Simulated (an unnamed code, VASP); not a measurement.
## One calculation of Ga2P2H, two programs

The input INCAR:

```
SYSTEM = Ga2P2H
PREC = Accurate
ENCUT = 400
EDIFF = 1E-6
ISMEAR = 0
SIGMA = 0.05
LREAL = .FALSE.
LASPH = .TRUE.
NELM = 120
ALGO = Normal
ISIF = 2
LWAVE = .FALSE.
LCHARG = .FALSE.
LDIPOL = .TRUE.
IDIPOL = 3
DIPOL = 0.5 0.5 0.235
GGA = PE
IVDW = 12
NBANDS = 48
GGA_COMPAT = .FALSE.
NELMDL = -8
```

KPOINTS

```
regular mesh
0
G
  6 6 1
  0 0 0
```

Contents of POSCAR:

```
Ga2P2H
1.0
    7.7624158695      0.0000000000      0.0000000000
   -3.8812079347      6.7224493377      0.0000000000
    0.0000000000      0.0000000000     18.3968054313
Ga P H
4 4 2
Direct
    0.1666666667      0.3333333333      0.2389983113
    0.1666666667      0.8333333333      0.2389983113
    0.6666666667      0.3333333333      0.2389983113
    0.6666666667      0.8333333333      0.2389983113
    0.3333333333      0.1666666667      0.2174290539
    0.3333333333      0.6666666667      0.2174290539
    0.8333333333      0.1666666667      0.2174290539
    0.8333333333      0.6666666667      0.2174290539
    0.4444027048      0.5555972952      0.2634590799
    0.5555972952      0.4444027048      0.2634590799
```

Input for the unnamed code:

```yaml
crystal:
  lattice:
    - [7.7624158695, 0.0, 0.0]
    - [-3.8812079347, 6.7224493377, 0.0]
    - [0.0, 0.0, 18.3968054313]
  atoms:
    - { symbol: Ga, position: [0.1666666667, 0.3333333333, 0.2389983113] }
    - { symbol: Ga, position: [0.1666666667, 0.8333333333, 0.2389983113] }
    - { symbol: Ga, position: [0.6666666667, 0.3333333333, 0.2389983113] }
    - { symbol: Ga, position: [0.6666666667, 0.8333333333, 0.2389983113] }
    - { symbol: P, position: [0.3333333333, 0.1666666667, 0.2174290539] }
    - { symbol: P, position: [0.3333333333, 0.6666666667, 0.2174290539] }
    - { symbol: P, position: [0.8333333333, 0.1666666667, 0.2174290539] }
    - { symbol: P, position: [0.8333333333, 0.6666666667, 0.2174290539] }
    - { symbol: H, position: [0.4444027048, 0.5555972952, 0.2634590799] }
    - { symbol: H, position: [0.5555972952, 0.4444027048, 0.2634590799] }
basis:
  ecutwfc: 420
kpoints:
  mp_grid: { grid: [6, 6, 1] }
hamiltonian:
  xc: pbe
  pseudopotentials: { kind: paw, paw: { folder: soft_1 } }
  dispersion: d3bj
scf:
  occupations: { method: gaussian, width: 0.05 }
output:
  forces: true
  eigenvalues: true
efield:
  axis: 3
  dipole_correction: true
  ramp_width: 0.04
```

Alike in both runs: task single point; functional PBE; dispersion D3(BJ); k mesh 6 × 6 × 1; occupations gaussian, width 0.05 eV; no spin polarisation.

|  | VASP | unnamed code |
| --- | --- | --- |
| version | VASP 6.6.1 | unnamed code |
| potentials or method | VASP PAW PBE potentials, release 64 (Ga_d, P, H) | scalar-relativistic, plane waves, PAW |
| plane-wave cutoff (eV) | 400 | 420 |
| valence electrons in the cell | 74 | 74 |

|  | VASP | unnamed code | unnamed code less VASP |
| --- | --- | --- | --- |
| gap on the k mesh at the Fermi level (eV) | none | none | - |
| rms of the force components (eV/Å) | 0.857 | 0.859 | +0.0018 |

Atom by atom the forces differ by 0.004 eV/Å (rms over components). A gap of «none» marks a metal or a gap that the smearing closes.

Cost of the runs:

- unnamed code: 51 s of wall time on 1 thread of an Arm Neoverse V2, started by `dft run input.yaml --threads 1 --pin off --max-ram 3072MiB --backend cpu --events-out ev --progress --plain --runs-dir out`.

Each time is that of a single run on a shared host, so it is rough. A run may also have computed things that aren't shown. The unnamed code was a development build. These times show the scale of the cost.
